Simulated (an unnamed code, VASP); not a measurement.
## Zr: VASP beside the unnamed code

POSCAR

```
Zr
1.0
    3.0246716138     -1.9990765525      0.0000000000
    3.0246716138      1.9990765525      0.0000000000
    0.0000000000      0.0000000000      8.1547314632
Zr
4
Direct
    0.8500000000      0.1500000000      0.1170000000
    0.6500000000      0.3500000000      0.6170000000
    0.1500000000      0.8500000000      0.8830000000
    0.3500000000      0.6500000000      0.3830000000
```

The input INCAR.step1:

```
  ALGO = Normal
  EDIFF = 1E-5
  EDIFFG = -0.005
  ENCUT = 550
  GGA = PE
  GGA_COMPAT = F
  IBRION = 2
  ISIF = 3
  ISMEAR = 0
  KPAR = 8
  LASPH = T
  LCHARG = F
  LREAL = F
  LWAVE = T
  NELM = 120
  NELMIN = 4
  NSW = 100
  PREC = Accurate
  SIGMA = 0.1
```

Contents of INCAR.step2:

```
  ALGO = Normal
  EDIFF = 1E-7
  EDIFFG = -0.04
  ENCUT = 550
  GGA_COMPAT = F
  IBRION = 2
  ISIF = 3
  ISMEAR = 0
  ISTART = 1
  KPAR = 8
  LASPH = T
  LCHARG = F
  LMIXTAU = T
  LREAL = F
  LWAVE = F
  METAGGA = R2SCAN
  NELM = 120
  NELMIN = 4
  NSW = 90
  PREC = Accurate
  SIGMA = 0.1
```

File KPOINTS:

```
k-points
0
Gamma
  6 6 2
```

Input for the unnamed code:

```yaml
crystal:
  lattice:
    - [3.0246716138, -1.9990765525, 0.0]
    - [3.0246716138, 1.9990765525, 0.0]
    - [0.0, 0.0, 8.1547314632]
  atoms:
    - { symbol: Zr, position: [0.85, 0.15, 0.117] }
    - { symbol: Zr, position: [0.65, 0.35, 0.617] }
    - { symbol: Zr, position: [0.15, 0.85, 0.883] }
    - { symbol: Zr, position: [0.35, 0.65, 0.383] }
basis:
  ecutwfc: 500
kpoints:
  mp_grid: { grid: [6, 6, 2] }
hamiltonian:
  xc: r2scan
scf:
  occupations: { method: gaussian, width: 0.1 }
  lower_state_search: "off"
output:
  forces: true
  stress: true
  eigenvalues: true
relax:
  adjacent_minimum: "off"
  f_tol: 0.04
  max_steps: 70
  cell: { stress_tol: 0.4 }
```

Alike in both runs: task relaxation of cell and atoms; functional r2SCAN; k mesh 6 × 6 × 2; occupations gaussian, width 0.1 eV; no spin polarisation.

|  | VASP | unnamed code |
| --- | --- | --- |
| version | VASP 6.6.1 | unnamed code |
| potentials or method | VASP PAW PBE potentials, release 64 (Zr_sv) | scalar-relativistic, plane waves, PAW |
| plane-wave cutoff (eV) | 550 | 500 |
| valence electrons in the cell | 48 | 48 |

```tsv
	VASP	unnamed code	unnamed code less VASP
gap on the k mesh at the Fermi level, each at its own relaxed structure (eV)	none	none	-
relaxed volume (Å³/atom)	23.29	23.29	+0.006
relaxed length of the cell vector where the two differ most in proportion (Å)	9.010	9.055	+0.0453
```

VASP's potentials were made for PBE, not for r2SCAN. A gap of «none» marks a metal or a gap that the smearing closes.

The k mesh is coarse, so the values compare programs but aren't converged.
